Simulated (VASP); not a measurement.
# Hf3Si2O (P6/mmm) in VASP: notebook, part 2 of 2

VASP 6.6.1. Earlier steps stand in the parts before.

## 3. Relaxation of cell and atoms, PBE

Contents of INCAR:

```
SYSTEM = Hf3Si2O
  PREC = Accurate
  ENCUT = 600
  EDIFF = 1E-6
  ISMEAR = 0
  SIGMA = 0.1
  LREAL = .FALSE.
  LASPH = .TRUE.
  NELM = 100
  ALGO = Normal
  ISIF = 3
  LWAVE = .FALSE.
  LCHARG = .FALSE.
  GGA = PE
  IBRION = 2
  NSW = 90
  EDIFFG = -0.04
```

Contents of KPOINTS:

```
regular mesh
0
G
  3 3 6
  0 0 0
```

Contents of POSCAR:

```
Hf3Si2O
1.0
    6.4517447721      0.0000000000      0.0000000000
   -3.2258723860      5.5873748713      0.0000000000
    0.0000000000      0.0000000000      3.7179562061
Hf Si O
3 2 1
Direct
    0.5000000000      0.0000000000      0.5000000000
    0.0000000000      0.5000000000      0.5000000000
    0.5000000000      0.5000000000      0.5000000000
    0.3333333333      0.6666666667      0.0000000000
    0.6666666667      0.3333333333      0.0000000000
    0.0000000000      0.0000000000      0.0000000000
```

Potentials or basis: VASP PAW PBE potentials, release 64 (Hf_pv, Si, O).

On the command line:

```console
$ cat potpaw_PBE.64/Hf_pv/POTCAR potpaw_PBE.64/Si/POTCAR potpaw_PBE.64/O/POTCAR > POTCAR
$ mpirun -np 1 vasp_std > vasp.out
```

OUTCAR:

```text
SYSTEM = Hf3Si2O
   PREC = Accurate
   ENCUT = 600
   EDIFF = 1E-6
   ISMEAR = 0
   LREAL = .FALSE.
   LASPH = .TRUE.
   NELM = 100
   ISIF = 3
   GGA = PE
   IBRION = 2
   NSW = 90
   EDIFFG = -0.04

 ion  position               nearest neighbor table
   1  0.500  0.000  0.500-   4 2.63   5 2.63   4 2.63   5 2.63   3 3.23   3 3.23   2 3.23   2 3.23

   2  0.000  0.500  0.500-   4 2.63   5 2.63   4 2.63   5 2.63   1 3.23   1 3.23   3 3.23   3 3.23

   3  0.500  0.500  0.500-   4 2.63   5 2.63   4 2.63   5 2.63   1 3.23   1 3.23   2 3.23   2 3.23

   4  0.333  0.667  0.000-   1 2.63   1 2.63   2 2.63   2 2.63   3 2.63   3 2.63
   5  0.667  0.333  0.000-   1 2.63   1 2.63   2 2.63   2 2.63   3 2.63   3 2.63
   6  0.000  0.000  0.000-

  LATTYP: Found a hexagonal cell.
 ALAT       =     6.4517447721
 C/A-ratio  =     0.5762714331

  Lattice vectors:

 A1 = (   6.4517447721,   0.0000000000,   0.0000000000)
 A2 = (  -3.2258723860,   5.5873748713,   0.0000000000)
 A3 = (   0.0000000000,   0.0000000000,   3.7179562061)

Analysis of symmetry for initial positions (statically):
=====================================================================
 Subroutine PRICEL returns:
 Original cell was already a primitive cell.

 Routine SETGRP: Setting up the symmetry group for a
 hexagonal supercell.

 Subroutine GETGRP returns: Found 24 space group operations
 (whereof 24 operations were pure point group operations)
 out of a pool of 24 trial point group operations.

The static configuration has the point symmetry D_6h.

Analysis of symmetry for dynamics (positions and initial velocities):
=====================================================================
 Subroutine PRICEL returns:
 Original cell was already a primitive cell.

 Routine SETGRP: Setting up the symmetry group for a
 hexagonal supercell.

 Subroutine GETGRP returns: Found 24 space group operations
 (whereof 24 operations were pure point group operations)
[... 105 lines left out ...]
   POTIM  = 0.5000    time-step for ionic-motion
   TEBEG  =    0.0;   TEEND  =   0.0 temperature during run
   PSTRESS=    0.0 pullay stress
   NELECT =      44.0000    total number of electrons
   NUPDOWN=      -1.0000    fix difference up-down
   EMIN   =  10.00;   EMAX   =-10.00  energy-range for DOS
   EFERMI =   0.00;   METHOD = LEGACY
   ISMEAR =     0;   SIGMA  =   0.10  broadening in eV -4-tet -1-fermi 0-gaus
   EFERMI_NEDOS =   21; number of points for ismear=-14 and -15
   IALGO  =     38    algorithm
   IMIX   =      4    mixing-type and parameters
     AMIX     =   0.40;   BMIX     =  1.00
     AMIX_MAG =   1.60;   BMIX_MAG =  1.00
  volume/ion in A,a.u.               =      22.34       150.74
  Fermi-wavevector in a.u.,A,eV,Ry     =   1.129352  2.134166 17.353358  1.275436
  Thomas-Fermi vector in A             =   2.266045
   LORBIT       =      0    0 simple, 1 ext, 2 COOP (PROOUT), +10 PAW based schemes
   GGA     = PE    functional components
   LHFCALC =     F    Hartree Fock is set to
   AEXX    =    0.0000 exact exchange contribution
   IVDW    =     0    specifies the selected vdW correction
   LEPSILON=     F    determine dielectric tensor
   LRPA    =     F    only Hartree local field effects (RPA)
 conjugate gradient relaxation of ions
 non-spin polarized calculation
 Gauss-broadening in eV      SIGMA  =   0.10
  energy-cutoff  :      600.00
  volume of cell :      134.03
 maximum number of plane-waves:      4498
 NGX is ok and might be reduce to    54

--------------------------------------- Ionic step        1  -------------------------------------------

 number of electron      43.9999995 magnetization

 Free energy of the ion-electron system (eV)
  ---------------------------------------------------
  ext. energy  EPLUGINS =         0.00000000
  ---------------------------------------------------
  free energy    TOTEN  =       -43.39056590 eV

  energy without entropy =      -43.36840602  energy(sigma->0) =      -43.37948596

------------------------ aborting loop because EDIFF is reached ----------------------------------------

  FORCE on cell =-STRESS in cart. coord.  units (eV):
  Direction    XX          YY          ZZ          XY          YZ          ZX
  --------------------------------------------------------------------------------------
  -------------------------------------------------------------------------------------
  Total       -0.2914726     -0.2914726     -0.1715972     -0.0000000      0.0000000      0.0000000
  in kB       -3.4843286     -3.4843286     -2.0513110     -0.0000000      0.0000000      0.0000000
  external PRESSURE =      -3.0066561 kB  Pullay stress =       0.0000000 kB
[... 67 lines left out ...]
--------------------------------------- Ionic step        3  -------------------------------------------

 number of electron      43.9999995 magnetization

 Free energy of the ion-electron system (eV)
  ---------------------------------------------------
  ext. energy  EPLUGINS =         0.00000000
  ---------------------------------------------------
  free energy    TOTEN  =       -43.39103068 eV

  energy without entropy =      -43.36900582  energy(sigma->0) =      -43.38001825

 E-fermi :   3.1411     XC(G=0):  -9.7911

 val. band max:        3.1124220979   @ k =   0.3333  -0.0000   0.0000
 cond. band min:       3.2196189818   @ k =   0.3333   0.3333   0.5000
 fundamental gap:      0.1071968839
 Fermi energy:         3.1410757587

 k-point     1 :       0.0000    0.0000    0.0000
  band No.  band energies     occupation
      1     -27.8477      2.00000
      2     -27.8477      2.00000
      3     -27.7083      2.00000
      4     -27.6553      2.00000
      5     -27.5227      2.00000
      6     -27.4597      2.00000
[... 370 lines left out ...]
  FREE ENERGIE OF THE ION-ELECTRON SYSTEM (eV)
  ---------------------------------------------------
  free  energy   TOTEN  =       -43.3910306839 eV

  energy  without entropy=      -43.3690058206  energy(sigma->0) =      -43.38001825

 reached required accuracy - stopping structural energy minimisation
```

OSZICAR:

```text
N       E                     dE             d eps       ncg     rms          rms(c)
DAV:   1     0.201813400823E+03    0.20181E+03   -0.24811E+04   624   0.171E+03
DAV:   2    -0.311411055252E+02   -0.23295E+03   -0.22839E+03   738   0.358E+02
DAV:   3    -0.497999575492E+02   -0.18659E+02   -0.18227E+02   824   0.620E+01
[... 36 lines left out ...]
DAV:   4    -0.433910666758E+02    0.41302E-03   -0.23911E-03   738   0.172E-01    0.596E-02
DAV:   5    -0.433910386171E+02    0.28059E-04   -0.25091E-04   776   0.734E-02    0.374E-02
DAV:   6    -0.433910343546E+02    0.42625E-05   -0.39115E-05   780   0.204E-02    0.332E-02
DAV:   7    -0.433910313579E+02    0.29967E-05   -0.49351E-06   530   0.962E-03    0.146E-02
DAV:   8    -0.433910306839E+02    0.67405E-06   -0.61706E-07   344   0.414E-03
   3 F= -.43391031E+02 E0= -.43380018E+02  d E =-.464786E-03
```

CONTCAR:

```text
Hf3Si2O
   1.00000000000000
     6.4428622238537772   -0.0000000000000795    0.0000000000000000
    -3.2214311118770262    5.5796823588687676   -0.0000000000000000
     0.0000000000000000    0.0000000000000000    3.7149426654325928
  Hf              Si              O
     3     2     1
Direct
     0.5000000000000000    1.0000000000000000    0.5000000000000000
     0.0000000000000000    0.5000000000000000    0.5000000000000000
     0.5000000000000000    0.5000000000000000    0.5000000000000000
     0.3333333332999970    0.6666666667000030    1.0000000000000000
     0.6666666667000030    0.3333333332999970    0.0000000000000000
     0.0000000000000000    1.0000000000000000    1.0000000000000000

  0.00000000E+00  0.00000000E+00  0.00000000E+00
  0.00000000E+00  0.00000000E+00  0.00000000E+00
  0.00000000E+00  0.00000000E+00  0.00000000E+00
  0.00000000E+00  0.00000000E+00  0.00000000E+00
  0.00000000E+00  0.00000000E+00  0.00000000E+00
  0.00000000E+00  0.00000000E+00  0.00000000E+00
```

Wall time 84 s (1 thread of Intel Xeon 6975P-C (Granite Rapids), shared host); peak memory 0.32 GiB.

Results:

| Quantity | Value |
| --- | --- |
| Free energy | -43.3910 eV |
| Relaxed volume | 22.26 Å³/atom |
| Relaxed cell | a = 6.443 Å, b = 6.443 Å, c = 3.715 Å, α = 90.00°, β = 90.00°, γ = 120.00° |
| Space group after relaxing (to 0.1 Å) | P6/mmm (No. 191) |
| Energy gained by relaxing | 0.1 meV/atom |
| Ionic steps | 3 |
| Pressure after relaxing | 0.0 GPa |
| Band gap on the k mesh | zero (bands 22 and 23 overlap by 0.73 eV) |

Step by step:
| step | energy change (eV) | largest force (eV/Å) | pressure (GPa) | volume (Å³) |
| --- | --- | --- | --- | --- |
| 1 | 0.0000 | 0.0000 | -0.30 | 134.03 |
| 2 | -0.0002 | 0.0000 | 0.24 | 133.21 |
| 3 | -0.0005 | 0.0000 | 0.03 | 133.55 |

Final structure:
```
Hf Si O
1.0
     6.44286    0.00000    0.00000
    -3.22143    5.57968    0.00000
     0.00000    0.00000    3.71494
Hf Si O
3 2 1
Direct
  0.50000 0.00000 0.50000
  0.00000 0.50000 0.50000
  0.50000 0.50000 0.50000
  0.33333 0.66667 0.00000
  0.66667 0.33333 0.00000
  0.00000 0.00000 0.00000
```

Caveat: the k points lie up to 0.38 Å⁻¹ apart in the final cell, too coarse for converged energies and pressures of a metal; spin-orbit coupling is left out, which moves the levels of the heavy elements.

The gap in the log of VASP goes by the Fermi energy; the results here count the filled bands.